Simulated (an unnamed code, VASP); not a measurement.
# One calculation of Al2Cu, two programs

```
Al Cu
1.0
     1.43764   -2.50263   -0.02782
    -4.27324   -2.47972    0.02977
     0.13444   -0.07236  -12.89488
Al Cu
8 4
Direct
  0.43157 0.86569 0.48375
  0.99048 0.34559 0.49289
  0.02371 0.66053 0.99013
  0.45870 0.14010 0.01648
  0.99268 0.64834 0.67371
  0.54824 0.18761 0.67811
  0.99246 0.68265 0.33014
  0.51425 0.16410 0.31477
  0.58410 0.83181 0.15455
  0.03400 0.36044 0.17210
  0.53245 0.78918 0.85475
  0.89736 0.32395 0.83863
```

Change from the starting cell: cell x2, atoms moved at random (sigma 0.15 Å) and cell strained at random (1.5 %), then relaxed without symmetry.

Alike in both runs: task relaxation of cell and atoms; functional PBE; k mesh 8 × 4 × 2; occupations gaussian, width 0.2 eV; no spin polarisation.

```csv
,VASP,unnamed code
version,VASP 6.6.1,unnamed code
potentials or method,"VASP PAW PBE potentials, release 64 (Al, Cu)","scalar-relativistic, plane waves, PAW"
plane-wave cutoff (eV),600,420
valence electrons in the cell,68,100
```

```tsv
	VASP	unnamed code	unnamed code less VASP
gap on the k mesh at the Fermi level, each at its own relaxed structure (eV)	none	none	-
relaxed volume (Å³/atom)	14.74	14.70	-0.038
relaxed length of the cell vector where the two differ most in proportion (Å)	4.926	4.889	-0.0368
```

A gap of «none» marks a metal or a gap that the smearing closes. VASP's potentials hold 68 valence electrons a cell and the unnamed code's 100, so a difference there can come from the potentials and not from the codes.

Cost of the runs:

- unnamed code: 7.1 min of wall time on 1 thread of an Intel Xeon at 2.5 GHz (Skylake/Cascade Lake), started by `dft run input.yaml --threads 1 --pin off --max-ram 2560MiB --backend cpu --events-out ev --progress --plain --runs-dir out`.

Each run was timed once on a shared host, so it is rough. The unnamed code's time covers its whole relaxation, of 5 steps. The unnamed code was a development build.
